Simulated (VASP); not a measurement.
# SrO (R-3m) in VASP: further runs

The runs below take SrO through single point, with LDA.

All numbers are computed with VASP 6.6.1; they aren't measurements. Logs are shortened: lines on timing, memory, paths and dates and some standing lists are left out, and cuts for length are marked.

## (1) The cell of the first run

It takes space group R-3m (No. 166, trigonal). The conventional cell has a = 3.617 Å, b = 3.617 Å, c = 8.720 Å, α = 90.00°, β = 90.00°, γ = 120.00°. Sr (site symmetry -3m) has 6 O at 2.54 Å within 3.4 Å. Within 3.4 Å of O (site symmetry -3m) lie 6 Sr at 2.54 Å.

## (2) Single point, LDA (strained cell)

The input, INCAR:

```
SYSTEM = SrO
PREC     = Accurate       ! precision mode
ENCUT    = 600            ! plane-wave cutoff, eV
EDIFF    = 1E-6           ! SCF threshold, eV
ISMEAR   = 0              ! smearing method
SIGMA    = 0.02           ! smearing width, eV
LREAL    = .FALSE.        ! projectors in reciprocal space
LASPH    = .TRUE.         ! aspherical terms in the spheres
NELM     = 120            ! most SCF steps
ALGO     = Normal         ! electronic algorithm
ISIF     = 2              ! what is computed and relaxed
LWAVE    = .FALSE.        ! write WAVECAR
LCHARG   = .FALSE.        ! write CHGCAR
GGA      = CA             ! functional
NBANDS   = 15             ! bands
GGA_COMPAT= .FALSE.
```

The input, KPOINTS:

```
regular mesh
0
G
  6 6 6
  0 0 0
```

The input, POSCAR:

```
SrO
1.0
   -0.0270116706      2.5306558876      2.5306558876
    2.5306558876     -0.0270116706      2.5306558876
    2.5306558876      2.5306558876     -0.0270116706
Sr O
1 1
Direct
    0.0000000000      0.0000000000      0.0000000000
    0.5000000000      0.5000000000      0.5000000000
```

Potentials or basis: VASP PAW LDA potentials, release 64 (Sr_sv, O).

Run with:

```console
$ cat potpaw_LDA.64/Sr_sv/POTCAR potpaw_LDA.64/O/POTCAR > POTCAR
$ mpirun -np 1 vasp_std > vasp.out
```

OUTCAR:

```text
SYSTEM = SrO
   PREC = Accurate
   ENCUT = 600
   EDIFF = 1E-6
   ISMEAR = 0
   LREAL = .FALSE.
   LASPH = .TRUE.
   NELM = 120
   ISIF = 2
   GGA = CA

 ion  position               nearest neighbor table
   1  0.000  0.000  0.000-   2 2.54   2 2.54   2 2.54   2 2.54   2 2.54   2 2.54
   2  0.500  0.500  0.500-   1 2.54   1 2.54   1 2.54   1 2.54   1 2.54   1 2.54

  LATTYP: Found a trigonal (rhomboedric) cell.
 ALAT       =     3.5789898118
 COS(alpha) =     0.4892983447

  Lattice vectors:

 A1 = (  -0.0270116706,   2.5306558876,   2.5306558876)
 A2 = (   2.5306558876,  -0.0270116706,   2.5306558876)
 A3 = (   2.5306558876,   2.5306558876,  -0.0270116706)

Analysis of symmetry for initial positions (statically):
=====================================================================
 Subroutine PRICEL returns:
 Original cell was already a primitive cell.

 Routine SETGRP: Setting up the symmetry group for a
 trigonal (rhombohedral) supercell.

 Subroutine GETGRP returns: Found 12 space group operations
 (whereof 12 operations were pure point group operations)
 out of a pool of 12 trial point group operations.

The static configuration has the point symmetry D_3d.

Analysis of symmetry for dynamics (positions and initial velocities):
=====================================================================
 Subroutine PRICEL returns:
 Original cell was already a primitive cell.

 Routine SETGRP: Setting up the symmetry group for a
 trigonal (rhombohedral) supercell.

 Subroutine GETGRP returns: Found 12 space group operations
 (whereof 12 operations were pure point group operations)
 out of a pool of 12 trial point group operations.

The dynamic configuration has the point symmetry D_3d.

 Subroutine INISYM returns: Found 12 space group operations
 (whereof 12 operations are pure point group operations),
 and found     1 'primitive' translations

----------------------------------------------------------------------------------------

                                     Primitive cell

  volume of cell :      32.9327

  direct lattice vectors                    reciprocal lattice vectors
    -0.027011671  2.530655888  2.530655888    -0.194441703  0.196539524  0.196539524
     2.530655888 -0.027011671  2.530655888     0.196539524 -0.194441703  0.196539524
     2.530655888  2.530655888 -0.027011671     0.196539524  0.196539524 -0.194441703

  length of vectors
     3.578989812  3.578989812  3.578989812     0.339209588  0.339209588  0.339209588

  position of ions in fractional coordinates (direct lattice)
     0.000000000  0.000000000  0.000000000
     0.500000000  0.500000000  0.500000000

[... 90 lines left out ...]
   EFERMI =   0.00;   METHOD = LEGACY
   ISMEAR =     0;   SIGMA  =   0.02  broadening in eV -4-tet -1-fermi 0-gaus
   EFERMI_NEDOS =   21; number of points for ismear=-14 and -15
   IALGO  =     38    algorithm
   IMIX   =      4    mixing-type and parameters
     AMIX     =   0.40;   BMIX     =  1.00
     AMIX_MAG =   1.60;   BMIX_MAG =  1.00
  volume/ion in A,a.u.               =      16.47       111.12
  Fermi-wavevector in a.u.,A,eV,Ry     =   1.286982  2.432043 22.535630  1.656322
  Thomas-Fermi vector in A             =   2.419024
   LORBIT       =      0    0 simple, 1 ext, 2 COOP (PROOUT), +10 PAW based schemes
   GGA     = CA    functional components
   LHFCALC =     F    Hartree Fock is set to
   AEXX    =    0.0000 exact exchange contribution
   IVDW    =     0    specifies the selected vdW correction
   LEPSILON=     F    determine dielectric tensor
   LRPA    =     F    only Hartree local field effects (RPA)
 non-spin polarized calculation
 Gauss-broadening in eV      SIGMA  =   0.02
  energy-cutoff  :      600.00
  volume of cell :       32.93
 maximum number of plane-waves:      1116
 NGX is ok and might be reduce to    30

 number of electron      15.9999998 magnetization

 Free energy of the ion-electron system (eV)
  ---------------------------------------------------
  ext. energy  EPLUGINS =         0.00000000
  ---------------------------------------------------
  free energy    TOTEN  =       -13.38726366 eV

  energy without entropy =      -13.38726366  energy(sigma->0) =      -13.38726366

 E-fermi :   1.7189     XC(G=0): -10.6764

 val. band max:        1.5219567512   @ k =   0.0000   0.0000   0.0000
 cond. band min:       4.5724650106   @ k =   0.5000   0.5000   0.0000
 fundamental gap:      3.0505082594
 Fermi energy:         1.7189210367

 k-point     1 :       0.0000    0.0000    0.0000
  band No.  band energies     occupation
      1     -30.4831      2.00000
      2     -13.3009      2.00000
      3     -12.1774      2.00000
      4     -12.1774      2.00000
      5     -12.1639      2.00000
      6       1.4890      2.00000
      7       1.4890      2.00000
      8       1.5220      2.00000
      9       5.5248      0.00000
     10       7.5960      0.00000
     11       7.5960      0.00000
     12       7.8148      0.00000
     13       9.9697      0.00000
     14       9.9697      0.00000
[... 401 lines left out ...]
      2     -13.9365      2.00000
      3     -13.1239      2.00000
      4     -12.7778      2.00000
      5     -11.7298      2.00000
      6       0.5641      2.00000
      7       1.0834      2.00000
      8       1.1822      2.00000
      9       6.0345      0.00000
     10       9.1128      0.00000
     11      10.1807      0.00000
     12      12.7651      0.00000
     13      12.9201      0.00000
     14      14.6303      0.00000
     15      15.2581      0.00000

 [... further k-points ...]

------------------------ aborting loop because EDIFF is reached ----------------------------------------

  FORCE on cell =-STRESS in cart. coord.  units (eV):
  Direction    XX          YY          ZZ          XY          YZ          ZX
  --------------------------------------------------------------------------------------
  -------------------------------------------------------------------------------------
  Total       -0.1560695     -0.1560695     -0.1560695      0.1188662      0.1188662      0.1188662
  in kB       -7.5927879     -7.5927879     -7.5927879      5.7828481      5.7828481      5.7828481
  external PRESSURE =      -7.5927879 kB  Pullay stress =       0.0000000 kB

 VOLUME and BASIS-vectors are now :
 -----------------------------------------------------------------------------
  energy-cutoff  :      600.00
  volume of cell :       32.93
      direct lattice vectors                 reciprocal lattice vectors
    -0.027011671  2.530655888  2.530655888    -0.194441703  0.196539524  0.196539524
     2.530655888 -0.027011671  2.530655888     0.196539524 -0.194441703  0.196539524
     2.530655888  2.530655888 -0.027011671     0.196539524  0.196539524 -0.194441703

 POSITION                                       TOTAL-FORCE (eV/Angst)
 -----------------------------------------------------------------------------------
      0.00000      0.00000      0.00000         0.000000      0.000000     -0.000000
      2.51715      2.51715      2.51715         0.000000      0.000000      0.000000
 -----------------------------------------------------------------------------------
    total drift:                                0.000000      0.000000      0.000000

  FREE ENERGIE OF THE ION-ELECTRON SYSTEM (eV)
  ---------------------------------------------------
  free  energy   TOTEN  =       -13.3872636628 eV

  energy  without entropy=      -13.3872636628  energy(sigma->0) =      -13.38726366
```

OSZICAR:

```text
N       E                     dE             d eps       ncg     rms          rms(c)
DAV:   1     0.743883756560E+02    0.74388E+02   -0.93481E+03   960   0.118E+03
DAV:   2    -0.121163687326E+02   -0.86505E+02   -0.79161E+02  1310   0.241E+02
DAV:   3    -0.155163251873E+02   -0.34000E+01   -0.33784E+01  1254   0.426E+01
DAV:   4    -0.155768809960E+02   -0.60556E-01   -0.60549E-01  1206   0.557E+00
DAV:   5    -0.155782933692E+02   -0.14124E-02   -0.14124E-02  1246   0.669E-01    0.183E+01
DAV:   6    -0.136110197631E+02    0.19673E+01   -0.62993E+00   974   0.196E+01    0.221E+01
DAV:   7    -0.134364589520E+02    0.17456E+00   -0.32612E-01  1121   0.506E+00    0.122E+01
DAV:   8    -0.133863633757E+02    0.50096E-01   -0.13262E-01  1303   0.329E+00    0.142E+00
DAV:   9    -0.133873490710E+02   -0.98570E-03   -0.58955E-03  1500   0.452E-01    0.335E-01
DAV:  10    -0.133872479777E+02    0.10109E-03   -0.17634E-04  1107   0.137E-01    0.184E-01
DAV:  11    -0.133872620839E+02   -0.14106E-04   -0.74701E-05  1170   0.857E-02    0.198E-02
DAV:  12    -0.133872636349E+02   -0.15509E-05   -0.51795E-06  1135   0.182E-02    0.418E-03
DAV:  13    -0.133872636628E+02   -0.27953E-07   -0.21634E-07   571   0.452E-03
   1 F= -.13387264E+02 E0= -.13387264E+02  d E =-.395313E-46
```

stdout:

```text
POSCAR found type information on POSCAR SrO
 POSCAR found :  2 types and       2 ions
 scaLAPACK will be used
 LDA part: xc-table for (Slater(with rela. corr.)+CA(PZ))
 , standard interpolation
 POSCAR, INCAR and KPOINTS ok, starting setup
 FFT: planning ... GRIDC
 FFT: planning ... GRID_SOFT
 FFT: planning ... GRID
 WAVECAR not read
 entering main loop
```

It took 25 s on 1 thread of Intel Xeon 8481C, shared host; peak memory 0.16 GiB.

Results:

```yaml
Free_energy: -13.3873 eV
Pressure: -0.8 GPa
Band_gap_on_the_k_mesh: 3.05 eV (least direct gap 3.12 eV)
```

Levels at points of the mesh, in eV from the valence-band top:
| k point | band 6 | band 7 | band 8 | band 9 | band 10 | band 11 |
| --- | --- | --- | --- | --- | --- | --- |
| (0.00, 0.00, 0.00) | -0.03 | -0.03 | 0.00 | 4.00 | 6.07 | 6.07 |
| (0.50, 0.00, 0.00) | -2.33 | -1.27 | -1.19 | 6.54 | 8.49 | 8.83 |
| (0.50, 0.50, 0.00) | -0.39 | -0.10 | -0.07 | 3.05 | 7.97 | 10.37 |
| (0.50, 0.50, 0.50) | -2.33 | -1.30 | -1.30 | 6.60 | 8.52 | 9.04 |

Caveat: the cell differs from its parent crystal (strained cell).

## (3) Single point, LDA

The input, INCAR:

```
SYSTEM = SrO
PREC = Accurate
ENCUT = 600
EDIFF = 1E-6
ISMEAR = 0
SIGMA = 0.01
LREAL = .False.
LASPH = .True.
NELM = 120
ALGO = Normal
ISIF = 2
LWAVE = .False.
LCHARG = .False.
NBANDS = 15
GGA_COMPAT = .False.
```

The input, KPOINTS:

```
Automatic mesh
0
Gamma
  6 6 6
  0 0 0
```

The input, POSCAR:

```
SrO
1.0
   -0.0296090585      2.5280584997      2.5280584997
    2.5280584997     -0.0296090585      2.5280584997
    2.5280584997      2.5280584997     -0.0296090585
Sr O
1 1
Direct
    0.0000000000      0.0000000000      0.0000000000
    0.5000000000      0.5000000000      0.5000000000
```

Potentials or basis: VASP PAW LDA potentials, release 64 (Sr_sv, O).

Run with:

```console
$ cat potpaw_LDA.64/Sr_sv/POTCAR potpaw_LDA.64/O/POTCAR > POTCAR
$ mpirun -np 1 vasp_std > vasp.out
```

Wall time 18 s (1 thread of Intel Xeon 8481C, shared host); peak memory 0.16 GiB.

It converged, with:

```
Free energy            : -13.3870 eV
Pressure               : -0.6 GPa
Band gap on the k mesh : 3.05 eV (least direct gap 3.12 eV)
```

Stress tensor (GPa, compression positive):
```
-0.60  0.63  0.63
 0.63 -0.60  0.63
 0.63  0.63 -0.60
```

Levels at points of the mesh, in eV from the valence-band top:
| k point | band 6 | band 7 | band 8 | band 9 | band 10 | band 11 |
| --- | --- | --- | --- | --- | --- | --- |
| (0.00, 0.00, 0.00) | -0.04 | -0.04 | 0.00 | 4.01 | 6.07 | 6.07 |
| (0.50, 0.00, 0.00) | -2.33 | -1.27 | -1.19 | 6.54 | 8.50 | 8.82 |
| (0.50, 0.50, 0.00) | -0.39 | -0.10 | -0.07 | 3.05 | 7.98 | 10.37 |
| (0.50, 0.50, 0.50) | -2.34 | -1.31 | -1.31 | 6.61 | 8.54 | 9.05 |

A k mesh can miss the band edges.

## (4) Single point, LDA

The input, INCAR:

```
PREC     = Accurate       # precision mode
ENCUT    = 600            # plane-wave cutoff, eV
EDIFF    = 1E-6           # SCF threshold, eV
ISMEAR   = 0              # smearing method
SIGMA    = 0.01           # smearing width, eV
LREAL    = F              # projectors in reciprocal space
LASPH    = T              # aspherical terms in the spheres
NELM     = 120            # most SCF steps
ALGO     = Normal         # electronic algorithm
ISIF     = 2              # what is computed and relaxed
LWAVE    = F              # write WAVECAR
LCHARG   = F              # write CHGCAR
NBANDS   = 15             # bands
GGA_COMPAT= F
```

The input, KPOINTS:

```
regular mesh
0
Gamma
  6 6 6
```

POSCAR is that of step 3.

Run with:

```console
$ cat potpaw_LDA.64/Sr_sv/POTCAR potpaw_LDA.64/O/POTCAR > POTCAR
$ mpirun -np 1 vasp_std > vasp.out
```

It took 18 s on 1 thread of Intel Xeon 8481C, shared host; peak memory 0.16 GiB.

Results (log left out):

- Free energy: -13.3870 eV
- Pressure: -0.6 GPa
- Band gap on the k mesh: 3.05 eV (least direct gap 3.12 eV)

Stress tensor (GPa, compression positive):
```
-0.60  0.63  0.63
 0.63 -0.60  0.63
 0.63  0.63 -0.60
```

Levels at points of the mesh, in eV from the valence-band top:
| k point | band 4 | band 5 | band 6 | band 7 | band 8 | band 9 | band 10 | band 11 | band 12 | band 13 |
| --- | --- | --- | --- | --- | --- | --- | --- | --- | --- | --- |
| (0.00, 0.00, 0.00) | -13.70 | -13.68 | -0.04 | -0.04 | 0.00 | 4.01 | 6.07 | 6.07 | 6.31 | 8.45 |
| (0.50, 0.00, 0.00) | -13.77 | -12.37 | -2.33 | -1.27 | -1.19 | 6.54 | 8.50 | 8.82 | 9.07 | 12.23 |
| (0.50, 0.50, 0.00) | -14.13 | -14.10 | -0.39 | -0.10 | -0.07 | 3.05 | 7.98 | 10.37 | 10.45 | 11.37 |
| (0.50, 0.50, 0.50) | -13.80 | -12.42 | -2.34 | -1.31 | -1.31 | 6.61 | 8.54 | 9.05 | 9.05 | 12.27 |

A k mesh can miss the band edges.
